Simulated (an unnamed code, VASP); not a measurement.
This is a calculation of Sn for the unnamed code.

The input input.yaml:

```yaml
crystal:
  lattice:
    - [-1.792713, 1.748198, 2.322869]
    - [1.705718, -1.768664, 2.274175]
    - [1.818104, 1.793354, -2.338409]
  atoms:
    - { symbol: Sn, position: [0.008792, 0.005357, 0.014575] }
hamiltonian:
  xc: r2scan
  pseudopotentials: { kind: paw_fr }
magnetization:
  noncollinear: true
  spin_orbit: true
kpoints:
  mp_grid: { grid: [7, 7, 8] }
scf:
  occupations: { method: gaussian, width: 0.05 }
output:
  forces: true
  stress: true
  eigenvalues: true
```

Potentials or basis: unnamed-code PAW.

Run with:

```bash
$ dft run input.yaml --threads 1 --pin off --max-ram 2560MiB --backend cpu --events-out ev --progress --plain --runs-dir out
```

Q: Set up the same calculation for VASP 6.6.1. Potentials there: VASP PAW PBE potentials, release 64 (Sn_d).

A: As run (the cutoff follows the program's own potentials):

The input POSCAR:

```
Sn
1.0
   -1.7927130000      1.7481980000      2.3228690000
    1.7057180000     -1.7686640000      2.2741750000
    1.8181040000      1.7933540000     -2.3384090000
Sn
1
Direct
    0.0087920000      0.0053570000      0.0145750000
```

Contents of INCAR.step1:

```
SYSTEM = Sn
PREC = Accurate ; ENCUT = 520
ISMEAR = 0 ; SIGMA = 0.05
LREAL = .FALSE. ; LASPH = .TRUE.
NELM = 150 ; LNONCOLLINEAR = .TRUE.
MAGMOM = 0 0 0 ; LSORBIT = .TRUE.
GGA_COMPAT = .FALSE. ; NBANDS = 25
GGA = PE ; ALGO = Normal
EDIFF = 1E-4 ; LWAVE = .TRUE.
LCHARG = .FALSE.
```

File INCAR.step2:

```
SYSTEM = Sn
PREC = Accurate ; ENCUT = 520
EDIFF = 1E-7 ; ISMEAR = 0
SIGMA = 0.05 ; LREAL = .FALSE.
LASPH = .TRUE. ; NELM = 150
ALGO = Normal ; ISIF = 2
LWAVE = .FALSE. ; LCHARG = .TRUE.
LNONCOLLINEAR = .TRUE. ; MAGMOM = 0 0 0
LORBIT = 11 ; LSORBIT = .TRUE.
GGA_COMPAT = .FALSE. ; LORBMOM = .TRUE.
METAGGA = R2SCAN ; LMIXTAU = .TRUE.
LVHAR = .TRUE. ; NBANDS = 25
ISTART = 1
```

The input KPOINTS:

```
regular mesh
0
G
  7 7 8
  0 0 0
```

Potentials or basis: VASP PAW PBE potentials, release 64 (Sn_d).

Launch:

```bash
$ cat potpaw_PBE.64/Sn_d/POTCAR > POTCAR
$ cp INCAR.step1 INCAR
$ mpirun -np 1 vasp_ncl > vasp.out
$ cp INCAR.step2 INCAR
$ mpirun -np 1 vasp_ncl > vasp.out
```

Both were run:

|  | VASP | unnamed code | unnamed code less VASP |
| --- | --- | --- | --- |
| pressure (GPa) | -1.8 | -1.8 | +0.01 |
| traceless stress, the component that is largest in VASP (GPa) | -1.02 | -1.03 | -0.012 |

VASP's potentials were made for PBE, not for r2SCAN.

Run times:

- unnamed code: 49 s of wall time on 1 thread of an Arm Neoverse V1, started by `dft run input.yaml --threads 1 --pin off --max-ram 2560MiB --backend cpu --events-out ev --progress --plain --runs-dir out`.

Each run was timed once on a host shared with other jobs, which can slow it. A time includes anything else that the run computed. The unnamed code was a development build. These times show the scale of the cost.
